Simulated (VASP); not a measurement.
Wanted: the native input for a VASP 6.6.1 run.

- Task: single point
- Functional: PBEsol
- Potentials or basis: VASP PAW PBE potentials, release 64 (Zr_sv, C)
- Cutoff: 600 eV
- k mesh: 12 × 12 × 12
- Occupations: gaussian, width 0.05 eV
- Spin: no spin polarisation
- Dipole correction: no
- Further INCAR settings: ALGO = Normal; EDIFF = 1e-06; NBANDS = 15

The structure of ZrC lies in POSCAR:

```
ZrC
1.0
    0.0000000000      2.3168884861      2.3168884861
    2.3168884861      0.0000000000      2.3168884861
    2.3168884861      2.3168884861      0.0000000000
Zr C
1 1
Direct
    0.5000000000      0.5000000000      0.5000000000
    0.0000000000      0.0000000000      0.0000000000
```

One way to write it, as run:

INCAR

```
SYSTEM = ZrC
  PREC = Accurate
  ENCUT = 600
  EDIFF = 1E-6
  ISMEAR = 0
  SIGMA = 0.05
  LREAL = .False.
  LASPH = .True.
  NELM = 120
  ALGO = Normal
  ISIF = 2
  LWAVE = .False.
  LCHARG = .False.
  GGA = PS
  NBANDS = 15
  GGA_COMPAT = .False.
```

KPOINTS

```
regular mesh
0
Gamma
  12 12 12
  0 0 0
```

Potentials or basis: VASP PAW PBE potentials, release 64 (Zr_sv, C).

The run is started by

```bash
$ cat potpaw_PBE.64/Zr_sv/POTCAR potpaw_PBE.64/C/POTCAR > POTCAR
$ mpirun -np 1 vasp_std > vasp.out
```

Results of the run:

```json
{
 "Pressure": "6.0 GPa",
 "Band gap on the k mesh": "zero (bands 8 and 9 overlap by 1.34 eV)"
}
```

Caveat: the cell stands under pressure; the PAW data sets were made with another functional, which shifts forces and pressure a little.

It took 32 s on 1 thread of Intel(R) Xeon(R) Processor (Emerald Rapids), with other jobs on the host, peak memory 0.18 GiB.
